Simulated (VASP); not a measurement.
Na2TeC2:

```
Na Te C
1.0
     4.28678    0.00000    0.00000
    -2.14339    3.71246    0.00000
     0.00000    0.00000    6.87307
Na Te C
2 1 2
Direct
  0.33333 0.66667 0.36944
  0.66667 0.33333 0.63056
  0.00000 0.00000 0.00000
  0.33333 0.66667 0.76793
  0.66667 0.33333 0.23207
```

- Program: VASP 6.6.1
- Task: relaxation of cell and atoms
- Functional: PBE
- Potentials or basis: VASP PAW PBE potentials, release 64 (Na_pv, Te, C)
- Cutoff: 600 eV
- k mesh: 6 × 6 × 4
- Occupations: gaussian, width 0.1 eV
- Spin: no spin polarisation

At the start: pressure -8.8 GPa; volume 21.88 Å³/atom.

Question: How do energy, volume and symmetry change on relaxing?

Answer: Over 22 steps the energy falls by 554.4 meV/atom and the volume is 18.09 Å³/atom (-17.3 %); space group P-3m1 (No. 164, to 0.1 Å) before and after.

The path:
```tsv
step	energy change (eV)	largest force (eV/Å)	pressure (GPa)	volume (Å³)
1	0.0000	0.8184	-8.84	109.38
2	-1.0206	1.1479	-6.87	91.36
3	-1.5373	1.4631	-0.06	76.08
4	-1.5431	1.5080	2.34	73.30
5	-1.5457	1.4943	1.49	74.19
6	-1.8406	0.9429	2.57	72.18
7	-2.0238	0.1684	6.63	69.10
8	-2.2391	0.3514	1.81	73.74
9	-2.2772	0.6345	-0.15	76.57
10	-2.2781	0.7146	-0.72	77.45
11	-2.3825	0.6363	-0.66	77.94
12	-2.4407	0.5264	-0.02	78.38
13	-2.4487	0.5555	0.40	78.53
14	-2.5351	0.5306	0.66	79.63
15	-2.6923	0.2155	1.98	82.83
16	-2.7054	0.2809	2.83	84.27
17	-2.7480	0.1535	0.46	88.66
18	-2.7517	0.1095	-0.33	90.51
19	-2.7589	0.0944	-0.17	90.51
20	-2.7720	0.0461	0.24	90.46
21	-2.7720	0.0307	0.33	90.44
22	-2.7722	0.0378	0.28	90.45
```

Final structure:
```cif
data_structure
_symmetry_space_group_name_H-M 'P 1'
_symmetry_Int_Tables_number 1
_cell_length_a 3.3679
_cell_length_b 3.3679
_cell_length_c 9.2080
_cell_angle_alpha 90.000
_cell_angle_beta 90.000
_cell_angle_gamma 120.000
_cell_volume 90.45
loop_
_atom_site_label
_atom_site_type_symbol
_atom_site_fract_x
_atom_site_fract_y
_atom_site_fract_z
_atom_site_occupancy
Na1 Na 0.33333 0.66667 0.30681 1
Na2 Na 0.66667 0.33333 0.69319 1
Te1 Te 0.00000 0.00000 0.00000 1
C1 C 0.33333 0.66667 0.86750 1
C2 C 0.66667 0.33333 0.13250 1
```

Caveat: the volume moved by over 15 % at a fixed basis, so the end points are rough.

The PBE cell relaxation behind this (5 atoms in its input) took 10 min on one MPI rank of Intel Xeon Platinum 8259CL (Skylake/Cascade Lake). Launch command: `mpirun -np 1 vasp_std > vasp.out`. The host was shared with other jobs.
